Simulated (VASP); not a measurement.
# WSe2 in VASP: single point with PBEsol+D4

Aim: the single point of WSe2 with PBEsol+D4.

Everything below comes from runs of VASP 6.6.1. Logs are shortened: lines on timing, memory, paths and dates and some standing lists are left out, and cuts for length are marked.

## 1. The cell of the first run

The cell holds a sheet with vacuum, 3 atoms: a = 3.250 Å, b = 3.250 Å, c = 30.520 Å, α = 90.00°, β = 90.00°, γ = 120.00°.

## 2. Single point, PBEsol+D4

Contents of INCAR:

```
SYSTEM = WSe2
PREC     = Accurate       ! precision mode
ENCUT    = 400            ! plane-wave cutoff, eV
EDIFF    = 1E-6           ! SCF threshold, eV
ISMEAR   = 0              ! smearing method
SIGMA    = 0.03           ! smearing width, eV
LREAL    = .FALSE.        ! projectors in reciprocal space
LASPH    = .TRUE.         ! aspherical terms in the spheres
NELM     = 120            ! most SCF steps
ALGO     = Normal         ! electronic algorithm
ISIF     = 2              ! what is computed and relaxed
LWAVE    = .FALSE.        ! write WAVECAR
LCHARG   = .FALSE.        ! write CHGCAR
LDIPOL   = .TRUE.       
IDIPOL   = 3            
DIPOL    = 0.5 0.5 0.284
GGA      = PS             ! functional
IVDW     = 13             ! dispersion correction
NBANDS   = 20             ! bands
GGA_COMPAT= .FALSE.      
NELMDL   = -8
```

Contents of KPOINTS:

```
Automatic mesh
0
G
  12 12 1
  0 0 0
```

Contents of POSCAR:

```
WSe2
1.0
    3.2499138491      0.0000000000      0.0000000000
   -1.6249569246      2.8145079535      0.0000000000
    0.0000000000      0.0000000000     30.5199999966
Se W
2 1
Direct
    0.6666666667      0.3333333333      0.2294236837
    0.6666666667      0.3333333333      0.3393836558
    0.3333333333      0.6666666667      0.2844036698
```

Potentials or basis: VASP PAW PBE potentials, release 64 (Se, W_sv).

The run is started by

```console
cat potpaw_PBE.64/Se/POTCAR potpaw_PBE.64/W_sv/POTCAR > POTCAR
mpirun -np 1 vasp_std > vasp.out
```

OUTCAR:

```text
SYSTEM = WSe2
   PREC = Accurate
   ENCUT = 400
   EDIFF = 1E-6
   ISMEAR = 0
   LREAL = .FALSE.
   LASPH = .TRUE.
   NELM = 120
   ISIF = 2
   GGA = PS
   IVDW = 13
   NELMDL = -8

 ion  position               nearest neighbor table
   1  0.667  0.333  0.229-   3 2.52   3 2.52   3 2.52
   2  0.667  0.333  0.339-   3 2.52   3 2.52   3 2.52
   3  0.333  0.667  0.284-   2 2.52   2 2.52   2 2.52   1 2.52   1 2.52   1 2.52

  LATTYP: Found a hexagonal cell.
 ALAT       =     3.2499138491
 C/A-ratio  =     9.3910181665

  Lattice vectors:

 A1 = (   3.2499138491,   0.0000000000,   0.0000000000)
 A2 = (  -1.6249569246,   2.8145079535,   0.0000000000)
 A3 = (   0.0000000000,   0.0000000000,  30.5199999966)

Analysis of symmetry for initial positions (statically):
=====================================================================
 Subroutine PRICEL returns:
 Original cell was already a primitive cell.

 Routine SETGRP: Setting up the symmetry group for a
 hexagonal supercell.

 Subroutine GETGRP returns: Found 12 space group operations
 (whereof  6 operations were pure point group operations)
 out of a pool of 24 trial point group operations.

The static configuration has the point symmetry C_3v.
 The point group associated with its full space group is D_3h.

Analysis of symmetry for dynamics (positions and initial velocities):
=====================================================================
 Subroutine PRICEL returns:
 Original cell was already a primitive cell.

 Routine SETGRP: Setting up the symmetry group for a
 hexagonal supercell.

 Subroutine GETGRP returns: Found 12 space group operations
 (whereof  6 operations were pure point group operations)
 out of a pool of 24 trial point group operations.

The dynamic configuration has the point symmetry C_3v.
 The point group associated with its full space group is D_3h.

 Subroutine INISYM returns: Found 12 space group operations
 (whereof  6 operations are pure point group operations),
 and found     1 'primitive' translations

----------------------------------------------------------------------------------------

                                     Primitive cell

  volume of cell :     279.1636

  direct lattice vectors                    reciprocal lattice vectors
     3.249913849  0.000000000  0.000000000     0.307700464  0.177650946  0.000000000
    -1.624956925  2.814507954  0.000000000     0.000000000  0.355301892  0.000000000
     0.000000000  0.000000000 30.519999997     0.000000000  0.000000000  0.032765400

  length of vectors
     3.249913849  3.249913849 30.519999997     0.355301892  0.355301892  0.032765400

  position of ions in fractional coordinates (direct lattice)
     0.666666667  0.333333333  0.229423684
     0.666666667  0.333333333  0.339383656
     0.333333333  0.666666667  0.284403670

  ion indices of the primitive-cell ions
   primitive index   ion index
                 1           1
                 2           2
                 3           3

----------------------------------------------------------------------------------------

 KPOINTS: Automatic mesh

Automatic generation of k-mesh.
 Grid dimensions read from file:
 generate k-points for:   12   12    1

 Generating k-lattice:

  Cartesian coordinates                     Fractional coordinates (reciprocal lattice)
     0.025641705  0.014804245  0.000000000     0.083333333  0.000000000  0.000000000
     0.000000000  0.029608491  0.000000000     0.000000000  0.083333333  0.000000000
     0.000000000  0.000000000  0.032765400     0.000000000  0.000000000  1.000000000

  Length of vectors
     0.029608491  0.029608491  0.032765400

  Shift w.r.t. Gamma in fractional coordinates (k-lattice)
     0.000000000  0.000000000  0.000000000

 Subroutine IBZKPT returns following result:
 ===========================================

 Found     19 irreducible k-points:

 Following reciprocal coordinates:
            Coordinates               Weight
  0.000000  0.000000  0.000000      1.000000
  0.083333  0.000000  0.000000      6.000000
  0.166667  0.000000  0.000000      6.000000
  0.250000 -0.000000  0.000000      6.000000
  0.333333 -0.000000  0.000000      6.000000
  0.416667  0.000000  0.000000      6.000000
[... 11 lines left out ...]
  0.333333  0.250000  0.000000     12.000000
  0.333333  0.333333  0.000000      2.000000
   k-points           NKPTS =     19   k-points in BZ     NKDIM =     19   number of bands    NBANDS=     20
   number of dos      NEDOS =    301   number of ions     NIONS =      3
   total plane-waves  NPLWV = 115200
   dimension x,y,z NGX =    24 NGY =   24 NGZ =  200
   dimension x,y,z NGXF=    48 NGYF=   48 NGZF=  400
   ions per type =               2   1
   NGX,Y,Z   is equivalent  to a cutoff of  12.28, 12.28, 10.89 a.u.
   NGXF,Y,Z  is equivalent  to a cutoff of  24.55, 24.55, 21.79 a.u.
 SYSTEM =  WSe2
   PREC   = accura    normal or accurate (medium, high low for compatibility)
   ISTART =      0    job   : 0-new  1-cont  2-samecut
   ICHARG =      2    charge: 1-file 2-atom 10-const
   ISPIN  =      1    spin polarized calculation?
   LNONCOLLINEAR =      F non collinear calculations
   LSORBIT =      F    spin-orbit coupling
   LASPH  =      T    aspherical Exc in radial PAW
   ENCUT  =  400.0 eV  29.40 Ry    5.42 a.u.   5.30  5.30 49.77*2*pi/ulx,y,z
   NELM   =    120;   NELMIN=  2; NELMDL= -8     # of ELM steps
   EDIFF  = 0.1E-05   stopping-criterion for ELM
   LREAL  =      F    real-space projection
[... 7 lines left out ...]
   TEBEG  =    0.0;   TEEND  =   0.0 temperature during run
   PSTRESS=    0.0 pullay stress
   NELECT =      26.0000    total number of electrons
   NUPDOWN=      -1.0000    fix difference up-down
   EMIN   =  10.00;   EMAX   =-10.00  energy-range for DOS
   EFERMI =   0.00;   METHOD = LEGACY
   ISMEAR =     0;   SIGMA  =   0.03  broadening in eV -4-tet -1-fermi 0-gaus
   EFERMI_NEDOS =   21; number of points for ismear=-14 and -15
   IALGO  =     38    algorithm
   IMIX   =      4    mixing-type and parameters
     AMIX     =   0.40;   BMIX     =  1.00
     AMIX_MAG =   1.60;   BMIX_MAG =  1.00
  volume/ion in A,a.u.               =      93.05       627.96
  Fermi-wavevector in a.u.,A,eV,Ry     =   0.742072  1.402314  7.492342  0.550672
  Thomas-Fermi vector in A             =   1.836864
   LORBIT       =      0    0 simple, 1 ext, 2 COOP (PROOUT), +10 PAW based schemes
   GGA     = PS    functional components
   LHFCALC =     F    Hartree Fock is set to
   AEXX    =    0.0000 exact exchange contribution
   IVDW    =    13    specifies the selected vdW correction
   LEPSILON=     F    determine dielectric tensor
   LRPA    =     F    only Hartree local field effects (RPA)
 non-spin polarized calculation
 Gauss-broadening in eV      SIGMA  =   0.03
  energy-cutoff  :      400.00
  volume of cell :      279.16
 maximum number of plane-waves:      5105
 NGX is ok and might be reduce to    24

 dipolmoment           0.000000      0.000000     -0.000017 electrons x Angstroem

 number of electron      26.0000002 magnetization

 dipolmoment           0.000000      0.000000      0.000004 electrons x Angstroem

 Free energy of the ion-electron system (eV)
  ---------------------------------------------------
  ext. energy  EPLUGINS =         0.00000000
  ---------------------------------------------------
  free energy    TOTEN  =       -23.22936494 eV

  energy without entropy =      -23.22936494  energy(sigma->0) =      -23.22936494

 E-fermi :  -2.5358     XC(G=0):  -2.6842

 val. band max:       -2.7365544624   @ k =   0.3333   0.3333   0.0000
 cond. band min:      -1.0737949349   @ k =   0.1667   0.1667   0.0000
 fundamental gap:      1.6627595275
 Fermi energy:        -2.5357520522

 k-point     1 :       0.0000    0.0000    0.0000
  band No.  band energies     occupation
      1     -76.6562      2.00000
      2     -40.9375      2.00000
      3     -40.7656      2.00000
      4     -40.7656      2.00000
      5     -17.7063      2.00000
      6     -16.4053      2.00000
[... 12 lines left out ...]
     19       2.0684      0.00000
     20       2.4058      0.00000

 k-point     2 :       0.0833    0.0000    0.0000
  band No.  band energies     occupation
      1     -76.6553      2.00000
      2     -40.9340      2.00000
      3     -40.7839      2.00000
      4     -40.7698      2.00000
      5     -17.5952      2.00000
      6     -16.3490      2.00000
[... 12 lines left out ...]
     19       2.2103      0.00000
     20       2.5662      0.00000

 k-point     3 :       0.1667    0.0000    0.0000
  band No.  band energies     occupation
      1     -76.6530      2.00000
      2     -40.9244      2.00000
      3     -40.8335      2.00000
      4     -40.7815      2.00000
      5     -17.2760      2.00000
      6     -16.1876      2.00000
[... 12 lines left out ...]
     19       2.6126      0.00000
     20       2.9734      0.00000

 k-point     4 :       0.2500   -0.0000    0.0000
  band No.  band energies     occupation
      1     -76.6499      2.00000
      2     -40.9113      2.00000
      3     -40.9005      2.00000
      4     -40.7973      2.00000
      5     -16.7939      2.00000
      6     -15.9461      2.00000
[... 314 lines left out ...]
 k-point    18 :       0.3333    0.2500    0.0000
  band No.  band energies     occupation
      1     -76.6425      2.00000
      2     -40.9864      2.00000
      3     -40.9060      2.00000
      4     -40.8801      2.00000
      5     -15.3212      2.00000
      6     -15.2166      2.00000
[... 12 lines left out ...]
     19       4.4711      0.00000
     20       5.7471      0.00000

 k-point    19 :       0.3333    0.3333    0.0000
  band No.  band energies     occupation
      1     -76.6421      2.00000
      2     -40.9654      2.00000
      3     -40.9382      2.00000
      4     -40.8784      2.00000
      5     -15.2230      2.00000
      6     -15.1637      2.00000
[... 12 lines left out ...]
     19       3.8583      0.00000
     20       5.9830      0.00000

------------------------ aborting loop because EDIFF is reached ----------------------------------------

 vacuum level on the upper side and lower side of the slab       (xc-potential included)        -0.008        -0.009

  DFT-D4 for vdW energy calculation

  Edisp (eV):   -0.58293

  FORCE on cell =-STRESS in cart. coord.  units (eV):
  Direction    XX          YY          ZZ          XY          YZ          ZX
  --------------------------------------------------------------------------------------
  -------------------------------------------------------------------------------------
  Total       0.13004     0.13004     0.18891    -0.00000     0.00000     0.00000
  in kB       0.74631     0.74631     1.08422    -0.00000     0.00000     0.00000
  external pressure =        0.86 kB  Pullay stress =        0.00 kB

 VOLUME and BASIS-vectors are now :
 -----------------------------------------------------------------------------
  energy-cutoff  :      400.00
  volume of cell :      279.16
      direct lattice vectors                 reciprocal lattice vectors
     3.249913849  0.000000000  0.000000000     0.307700464  0.177650946  0.000000000
    -1.624956925  2.814507954  0.000000000     0.000000000  0.355301892  0.000000000
     0.000000000  0.000000000 30.519999997     0.000000000  0.000000000  0.032765400

 POSITION                                       TOTAL-FORCE (eV/Angst)
 -----------------------------------------------------------------------------------
      1.62496      0.93817      7.00201         0.000000     -0.000000     -0.061856
      1.62496      0.93817     10.35799         0.000000      0.000000      0.061856
     -0.00000      1.87634      8.68000        -0.000000     -0.000000     -0.000000
 -----------------------------------------------------------------------------------
    total drift:                                0.000000     -0.000000      0.000193

  FREE ENERGIE OF THE ION-ELECTRON SYSTEM (eV)
  ---------------------------------------------------
  free  energy   TOTEN  =       -23.8122994376 eV

  energy  without entropy=      -23.8122994376  energy(sigma->0) =      -23.81229944

 vacuum level on the upper side and lower side of the slab         2.372         2.372
```

Run time: 2.3 min. Hardware: 1 thread of Intel Xeon 8481C, shared host; peak memory 0.36 GiB.

What came out:

- Free energy: -23.8123 eV
- Largest force: 0.062 eV/Å
- Band gap on the k mesh: 1.66 eV (least direct gap 1.77 eV)
- Dispersion energy per atom: -0.194 eV

Forces in eV/Å, atoms in the order of the input:
```
Se   0.000  0.000 -0.062
Se   0.000  0.000  0.062
W    0.000  0.000  0.000
```

Caveat: the PAW data sets were made with another functional, which shifts forces and pressure a little; spin-orbit coupling is left out, which moves the levels of the heavy elements.
